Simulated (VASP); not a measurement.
A run of VASP 6.6.1 is set up as follows.

File INCAR:

```
SYSTEM = Ba2TeAs
PREC = Accurate
ENCUT = 600
EDIFF = 1E-6
ISMEAR = 0
SIGMA = 0.1
LREAL = .FALSE.
LASPH = .TRUE.
NELM = 60
ALGO = Normal
ISIF = 3
LWAVE = .FALSE.
LCHARG = .FALSE.
GGA = PE
IBRION = 2
NSW = 90
EDIFFG = -0.04
```

KPOINTS

```
regular mesh
0
G
  6 6 2
  0 0 0
```

Contents of POSCAR:

```
Ba2TeAs
1.0
    5.1766423300      0.0000000000      0.0000000000
   -2.5883211700      4.4831037700      0.0000000000
    0.0000000000      0.0000000000      8.4291144200
Ba Te As
2 1 1
Direct
    0.0000000000      0.0000000000      0.3637072900
    0.3333333300      0.6666666700      0.9189998200
    0.3333333300      0.6666666700      0.5281501900
    0.0000000000      0.0000000000      0.0000000000
```

Potentials or basis: VASP PAW PBE potentials, release 64 (Ba_sv, Te, As).

Command:

```console
$ cat potpaw_PBE.64/Ba_sv/POTCAR potpaw_PBE.64/Te/POTCAR potpaw_PBE.64/As/POTCAR > POTCAR
$ mpirun -np 1 vasp_std > vasp.out
```

(1) Predict the space group after relaxing (to 0.1 Å).

(2) Predict the band gap on the k mesh.

(3) What does it give for the relaxed cell?

(4) Estimate the relaxed volume.

## Answers

(1) P-6m2 (No. 187).

(2) zero (an odd number of electrons rules out a gap without spin polarisation).

(3) a = 5.860 Å, b = 5.860 Å, c = 6.843 Å, α = 90.00°, β = 90.00°, γ = 120.00°.

(4) 50.88 Å³/atom.

Caveat: the k points lie up to 0.46 Å⁻¹ apart in the final cell, too coarse for converged energies and pressures of a metal; a cell axis changed by over 15 % at a fixed basis, so the end point is rough; spin-orbit coupling is left out, which moves the levels of the heavy elements.

Timing: the PBE cell relaxation behind this (4 atoms in its input) took 32 min on one MPI rank of Intel Xeon Platinum 8259CL (Skylake/Cascade Lake). The host was shared with other jobs.
